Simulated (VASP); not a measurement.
# Ni (Fm-3m) in VASP: further runs

The runs below take Ni through single point, with PBE+U.

Everything below comes from runs of VASP 6.6.1. Logs are shortened: lines on timing, memory, paths and dates and some standing lists are left out, and cuts for length are marked.

**1. The cell of the first run**

It takes space group Fm-3m (No. 225, cubic). Conventional cell: a = 3.539 Å, b = 3.539 Å, c = 3.539 Å, α = 90.00°, β = 90.00°, γ = 90.00°. Ni (site symmetry m-3m) has 12 Ni at 2.50 Å within 3.3 Å.

**2. Single point, PBE+U, collinear spin, ferromagnetic start**

INCAR reads:

```
SYSTEM = Ni
PREC = Accurate
ENCUT = 600
EDIFF = 1E-6
ISMEAR = -1
SIGMA = 0.1
LREAL = .FALSE.
LASPH = .TRUE.
NELM = 200
ALGO = Normal
ISIF = 2
LWAVE = .FALSE.
LCHARG = .FALSE.
ISPIN = 2
MAGMOM = 2
LORBIT = 11
LMAXMIX = 4
LDAU = .TRUE.
LDAUTYPE = 2
LDAUL = 2
LDAUU = 6.2
LDAUJ = 0
LDAUPRINT = 1
GGA = PE
NBANDS = 15
GGA_COMPAT = .FALSE.
```

KPOINTS reads:

```
regular mesh
0
G
  13 13 13
  0 0 0
```

POSCAR reads:

```
Ni
1.0
    0.0000000000      1.7693000000      1.7693000000
    1.7693000000      0.0000000000      1.7693000000
    1.7693000000      1.7693000000      0.0000000000
Ni
1
Direct
    0.0000000000      0.0000000000      0.0000000000
```

Potentials or basis: VASP PAW PBE potentials, release 64 (Ni).

The run is started by

```bash
$ cat potpaw_PBE.64/Ni/POTCAR > POTCAR
$ mpirun -np 1 vasp_std > vasp.out
```

OUTCAR:

```text
SYSTEM = Ni
   PREC = Accurate
   ENCUT = 600
   EDIFF = 1E-6
   ISMEAR = -1
   LREAL = .FALSE.
   LASPH = .TRUE.
   NELM = 200
   ISIF = 2
   ISPIN = 2
   LORBIT = 11
   GGA = PE

 ion  position               nearest neighbor table
   1  0.000  0.000  0.000-

  LATTYP: Found a face centered cubic cell.
 ALAT       =     3.5386000000

  Lattice vectors:

 A1 = (   0.0000000000,   1.7693000000,   1.7693000000)
 A2 = (   1.7693000000,   0.0000000000,   1.7693000000)
 A3 = (   1.7693000000,   1.7693000000,   0.0000000000)

Analysis of symmetry for initial positions (statically):
=====================================================================
 Subroutine PRICEL returns:
 Original cell was already a primitive cell.

 Routine SETGRP: Setting up the symmetry group for a
 face centered cubic supercell.

 Subroutine GETGRP returns: Found 48 space group operations
 (whereof 48 operations were pure point group operations)
 out of a pool of 48 trial point group operations.

The static configuration has the point symmetry O_h .

Analysis of symmetry for dynamics (positions and initial velocities):
=====================================================================
 Subroutine PRICEL returns:
 Original cell was already a primitive cell.

 Routine SETGRP: Setting up the symmetry group for a
 face centered cubic supercell.

 Subroutine GETGRP returns: Found 48 space group operations
 (whereof 48 operations were pure point group operations)
 out of a pool of 48 trial point group operations.

The dynamic configuration has the point symmetry O_h .

Analysis of structural, dynamic, and magnetic symmetry:
=====================================================================
 Subroutine PRICEL returns:
 Original cell was already a primitive cell.

 Routine SETGRP: Setting up the symmetry group for a
 face centered cubic supercell.
[... 167 lines left out ...]
  o =  0.6539  v =  0.0000  0.0000  0.0000  0.0000  0.0000  0.0000 -0.0860  0.0000  0.9963  0.0000      0.0000  0.0000  0.0000  0.0000  0.0000  0.0000  0.0000  0.0000  0.0000  0.0000
  o =  0.6539  v =  0.0000  0.0000  0.0000  0.0000  0.0000  0.0000  0.9963  0.0000  0.0860 -0.0000      0.0000  0.0000  0.0000  0.0000  0.0000  0.0000  0.0000  0.0000  0.0000  0.0000
  o =  0.9274  v =  0.0000  0.0000  0.0000  0.0000  0.0000  0.0000  0.0000 -0.9930  0.0000  0.1178      0.0000  0.0000  0.0000  0.0000  0.0000  0.0000  0.0000  0.0000  0.0000  0.0000
  o =  0.9274  v =  0.0000  0.0000  0.0000  0.0000  0.0000  0.0000 -0.0000 -0.1178  0.0000 -0.9930      0.0000  0.0000  0.0000  0.0000  0.0000  0.0000  0.0000  0.0000  0.0000  0.0000
  o =  0.9464  v =  0.0000 -0.8382 -0.0000  0.5454 -0.0000  0.0000  0.0000  0.0000  0.0000  0.0000      0.0000  0.0000  0.0000  0.0000  0.0000  0.0000  0.0000  0.0000  0.0000  0.0000
  o =  0.9464  v =  1.0000  0.0000  0.0000  0.0000  0.0000  0.0000  0.0000  0.0000  0.0000  0.0000      0.0000  0.0000  0.0000  0.0000  0.0000  0.0000  0.0000  0.0000  0.0000  0.0000
  o =  0.9464  v =  0.0000 -0.5454 -0.0000 -0.8382  0.0000  0.0000  0.0000  0.0000  0.0000  0.0000      0.0000  0.0000  0.0000  0.0000  0.0000  0.0000  0.0000  0.0000  0.0000  0.0000
  o =  0.9508  v =  0.0000 -0.0000  0.9360  0.0000  0.3519  0.0000  0.0000  0.0000  0.0000  0.0000      0.0000  0.0000  0.0000  0.0000  0.0000  0.0000  0.0000  0.0000  0.0000  0.0000
  o =  0.9508  v =  0.0000  0.0000 -0.3519  0.0000  0.9360  0.0000  0.0000  0.0000  0.0000  0.0000      0.0000  0.0000  0.0000  0.0000  0.0000  0.0000  0.0000  0.0000  0.0000  0.0000

 number of electron      10.0000009 magnetization       0.8228502

 Free energy of the ion-electron system (eV)
  ---------------------------------------------------
  ext. energy  EPLUGINS =         0.00000000
  ---------------------------------------------------
  free energy    TOTEN  =        -1.79086896 eV

  energy without entropy =       -1.75399336  energy(sigma->0) =       -1.77243116

 E-fermi :   8.5925     XC(G=0): -13.0448

 val. band max:        8.5923098712   @ k =   0.4615   0.0000   0.0000
 cond. band min:       8.5969061699   @ k =  -0.3077   0.0769   0.0000
 fundamental gap:      0.0045962986
 Fermi energy:         8.5925493445

 spin component 1

 k-point     1 :       0.0000    0.0000    0.0000
  band No.  band energies     occupation
      1       0.3161      1.00000
      2       4.3154      1.00000
      3       4.3154      1.00000
      4       4.3154      1.00000
      5       5.6469      1.00000
      6       5.6469      1.00000
      7      32.8275      0.00000
      8      35.3223      0.00000
      9      35.3223      0.00000
     10      35.3223      0.00000
     11      36.4911      0.00000
     12      36.4911      0.00000
[... 841 lines left out ...]
      4       7.0889      1.00000
      5       8.7227      0.21398
      6       9.9810      0.00000
      7      17.0389      0.00000
      8      26.7206      0.00000
      9      28.9219      0.00000
     10      31.3326      0.00000
     11      39.9756      0.00000
     12      40.1576      0.00000
     13      44.0243      0.00000
     14      47.3280      0.00000
     15      56.2560      0.00000

 [... further k-points ...]

------------------------ aborting loop because EDIFF is reached ----------------------------------------

  FORCE on cell =-STRESS in cart. coord.  units (eV):
  Direction    XX          YY          ZZ          XY          YZ          ZX
  --------------------------------------------------------------------------------------
  -------------------------------------------------------------------------------------
  Total       -0.7210266     -0.7210266     -0.7210266     -0.0000000      0.0000000      0.0000000
  in kB     -104.2863423   -104.2863423   -104.2863423     -0.0000000      0.0000000      0.0000000
  external PRESSURE =    -104.2863423 kB  Pullay stress =       0.0000000 kB

 VOLUME and BASIS-vectors are now :
 -----------------------------------------------------------------------------
  energy-cutoff  :      600.00
  volume of cell :       11.08
      direct lattice vectors                 reciprocal lattice vectors
     0.000000000  1.769300000  1.769300000    -0.282597637  0.282597637  0.282597637
     1.769300000  0.000000000  1.769300000     0.282597637 -0.282597637  0.282597637
     1.769300000  1.769300000  0.000000000     0.282597637  0.282597637 -0.282597637

 POSITION                                       TOTAL-FORCE (eV/Angst)
 -----------------------------------------------------------------------------------
      0.00000      0.00000      0.00000        -0.000000     -0.000000     -0.000000
 -----------------------------------------------------------------------------------
    total drift:                                0.000000      0.000000      0.000000

  FREE ENERGIE OF THE ION-ELECTRON SYSTEM (eV)
  ---------------------------------------------------
  free  energy   TOTEN  =        -1.7908689598 eV

  energy  without entropy=       -1.7539933646  energy(sigma->0) =       -1.77243116

 total charge

# of ion       s       p       d       tot
------------------------------------------
    1        0.474   0.417   8.527   9.418

 magnetization (x)

# of ion       s       p       d       tot
------------------------------------------
    1       -0.013  -0.045   0.926   0.868
```

stdout:

```text
POSCAR found type information on POSCAR Ni
 POSCAR found :  1 types and       1 ions
 scaLAPACK will be used
 LDA part: xc-table for (Slater+PW92), standard interpolation
 POSCAR, INCAR and KPOINTS ok, starting setup
 FFT: planning ... GRIDC
 FFT: planning ... GRID_SOFT
 FFT: planning ... GRID
 WAVECAR not read
 entering main loop
```

It took 31 s on 1 thread of Intel Xeon 8481C, shared host; peak memory 0.15 GiB.

What came out:

- Free energy: -1.7909 eV
- Pressure: -10.4 GPa
- Net moment: 0.82 μB per cell
- Site moments: Ni +0.87 μB
- Valence electrons inside the program's atomic spheres: Ni 9.42

Eigenvalues of the final occupation matrices:
```csv
site,spin,trace,eigenvalues
site 1 d,1,4.74,0.95 0.95 0.95 0.95 0.95
site 1 d,2,3.82,0.65 0.65 0.65 0.93 0.93
```

Caveat: the cell stands under tension; the U is typed as a test and isn't derived for this compound. The state reached can hang on the start; a lower one may exist.

**3. Single point, PBE+U, collinear spin, ferromagnetic start**

INCAR reads:

```
ALGO = Normal
EDIFF = 1E-6
ENCUT = 600
GGA = PE
GGA_COMPAT = F
ISIF = 2
ISMEAR = -1
ISPIN = 2
LASPH = T
LCHARG = F
LDAU = T
LDAUJ = 0
LDAUL = 2
LDAUPRINT = 1
LDAUTYPE = 2
LDAUU = 6.2
LMAXMIX = 4
LORBIT = 11
LREAL = F
LWAVE = F
MAGMOM = 2
NBANDS = 15
NELM = 200
PREC = Accurate
SIGMA = 0.1
```

KPOINTS reads:

```
k-points
0
Gamma
  13 13 13
```

POSCAR is that of step 2.

Potentials or basis: VASP PAW PBE potentials, release 64 (Ni).

The run is started by

```bash
$ cat potpaw_PBE.64/Ni/POTCAR > POTCAR
$ mpirun -np 1 vasp_std > vasp.out
```

OUTCAR:

```text
EDIFF = 1E-6
   ENCUT = 600
   GGA = PE
   ISIF = 2
   ISMEAR = -1
   ISPIN = 2
   LASPH = T
   LORBIT = 11
   LREAL = F
   NELM = 200
   PREC = Accurate

 ion  position               nearest neighbor table
   1  0.000  0.000  0.000-

  LATTYP: Found a face centered cubic cell.
 ALAT       =     3.5386000000

  Lattice vectors:

 A1 = (   0.0000000000,   1.7693000000,   1.7693000000)
 A2 = (   1.7693000000,   0.0000000000,   1.7693000000)
 A3 = (   1.7693000000,   1.7693000000,   0.0000000000)

Analysis of symmetry for initial positions (statically):
=====================================================================
 Subroutine PRICEL returns:
 Original cell was already a primitive cell.

 Routine SETGRP: Setting up the symmetry group for a
 face centered cubic supercell.

 Subroutine GETGRP returns: Found 48 space group operations
 (whereof 48 operations were pure point group operations)
 out of a pool of 48 trial point group operations.

The static configuration has the point symmetry O_h .
[... 226 lines left out ...]
      7      32.8275      0.00000
      8      35.3223      0.00000
      9      35.3223      0.00000
     10      35.3223      0.00000
     11      36.4911      0.00000
     12      36.4911      0.00000
[... 841 lines left out ...]
      4       7.0889      1.00000
      5       8.7227      0.21398
      6       9.9810      0.00000
      7      17.0389      0.00000
      8      26.7206      0.00000
      9      28.9219      0.00000
     10      31.3326      0.00000
     11      39.9756      0.00000
     12      40.1576      0.00000
     13      44.0243      0.00000
     14      47.3280      0.00000
     15      56.2560      0.00000

 [... further k-points ...]

------------------------ aborting loop because EDIFF is reached ----------------------------------------

  FORCE on cell =-STRESS in cart. coord.  units (eV):
  Direction    XX          YY          ZZ          XY          YZ          ZX
  --------------------------------------------------------------------------------------
  -------------------------------------------------------------------------------------
  Total       -0.7210266     -0.7210266     -0.7210266     -0.0000000      0.0000000      0.0000000
  in kB     -104.2863423   -104.2863423   -104.2863423     -0.0000000      0.0000000      0.0000000
  external PRESSURE =    -104.2863423 kB  Pullay stress =       0.0000000 kB

 VOLUME and BASIS-vectors are now :
 -----------------------------------------------------------------------------
  energy-cutoff  :      600.00
  volume of cell :       11.08
      direct lattice vectors                 reciprocal lattice vectors
     0.000000000  1.769300000  1.769300000    -0.282597637  0.282597637  0.282597637
     1.769300000  0.000000000  1.769300000     0.282597637 -0.282597637  0.282597637
     1.769300000  1.769300000  0.000000000     0.282597637  0.282597637 -0.282597637

 POSITION                                       TOTAL-FORCE (eV/Angst)
 -----------------------------------------------------------------------------------
      0.00000      0.00000      0.00000        -0.000000     -0.000000     -0.000000
 -----------------------------------------------------------------------------------
    total drift:                                0.000000      0.000000      0.000000

  FREE ENERGIE OF THE ION-ELECTRON SYSTEM (eV)
  ---------------------------------------------------
  free  energy   TOTEN  =        -1.7908689598 eV

  energy  without entropy=       -1.7539933646  energy(sigma->0) =       -1.77243116

 total charge

# of ion       s       p       d       tot
------------------------------------------
    1        0.474   0.417   8.527   9.418

 magnetization (x)

# of ion       s       p       d       tot
------------------------------------------
    1       -0.013  -0.045   0.926   0.868
```

stdout:

```text
POSCAR found type information on POSCAR Ni
 POSCAR found :  1 types and       1 ions
 scaLAPACK will be used
 LDA part: xc-table for (Slater+PW92), standard interpolation
 POSCAR, INCAR and KPOINTS ok, starting setup
 FFT: planning ... GRIDC
 FFT: planning ... GRID_SOFT
 FFT: planning ... GRID
 WAVECAR not read
 entering main loop
```

Wall time 35 s (1 thread of Intel Xeon 8481C, shared host); peak memory 0.15 GiB.

What came out:

| Quantity | Value |
| --- | --- |
| Free energy | -1.7909 eV |
| Pressure | -10.4 GPa |
| Net moment | 0.82 μB per cell |
| Site moments | Ni +0.87 μB |
| Valence electrons inside the program's atomic spheres | Ni 9.42 |

Eigenvalues of the final occupation matrices:
| site | spin | trace | eigenvalues |
| --- | --- | --- | --- |
| site 1 d | 1 | 4.74 | 0.95 0.95 0.95 0.95 0.95 |
| site 1 d | 2 | 3.82 | 0.65 0.65 0.65 0.93 0.93 |

Caveat: the cell stands under tension; the U is typed as a test and isn't derived for this compound. The state reached can hang on the start; a lower one may exist.

**4. Single point, PBE+U, collinear spin, ferromagnetic start**

INCAR reads:

```
SYSTEM = Ni
PREC = Accurate
ENCUT = 600
EDIFF = 1E-6
ISMEAR = -1
SIGMA = 0.003
LREAL = .False.
LASPH = .True.
NELM = 200
ALGO = Normal
ISIF = 2
LWAVE = .False.
LCHARG = .False.
ISPIN = 2
MAGMOM = 2
LORBIT = 11
LMAXMIX = 4
LDAU = .True.
LDAUTYPE = 2
LDAUL = 2
LDAUU = 6.2
LDAUJ = 0
LDAUPRINT = 1
GGA = PE
NBANDS = 15
GGA_COMPAT = .False.
```

KPOINTS reads:

```
Automatic mesh
0
Gamma
  13 13 13
  0 0 0
```

POSCAR is that of step 3.

The run is started by

```bash
$ cat potpaw_PBE.64/Ni/POTCAR > POTCAR
$ mpirun -np 1 vasp_std > vasp.out
```

Wall time 49 s (1 thread of Intel Xeon 8481C, shared host); peak memory 0.15 GiB.

The run converged. Its results:

* Free energy: -1.7710 eV
* Pressure: -10.8 GPa
* Net moment: 0.84 μB per cell
* Site moments: Ni +0.89 μB
* Valence electrons inside the program's atomic spheres: Ni 9.41

Levels at points of the mesh, in eV from the Fermi level:
Spin up:
| k point | band 3 | band 4 | band 5 | band 6 | band 7 | band 8 |
| --- | --- | --- | --- | --- | --- | --- |
| (0.00, 0.00, 0.00) | -4.34 | -4.34 | -3.00 | -3.00 | 24.21 | 26.69 |
Spin down:
```tsv
k point	band 1	band 2	band 3	band 4	band 5	band 6	band 7	band 8	band 9
(0.00, 0.00, 0.00)	-8.41	-2.24	-2.24	-1.38	-1.38	-1.38	23.79	27.78	27.78
```

Eigenvalues of the final occupation matrices:
| site | spin | trace | eigenvalues |
| --- | --- | --- | --- |
| site 1 d | 1 | 4.74 | 0.95 0.95 0.95 0.95 0.95 |
| site 1 d | 2 | 3.81 | 0.65 0.65 0.65 0.93 0.93 |

Caveat: the cell stands under tension; the U is typed as a test and isn't derived for this compound. The state reached can hang on the start; a lower one may exist.
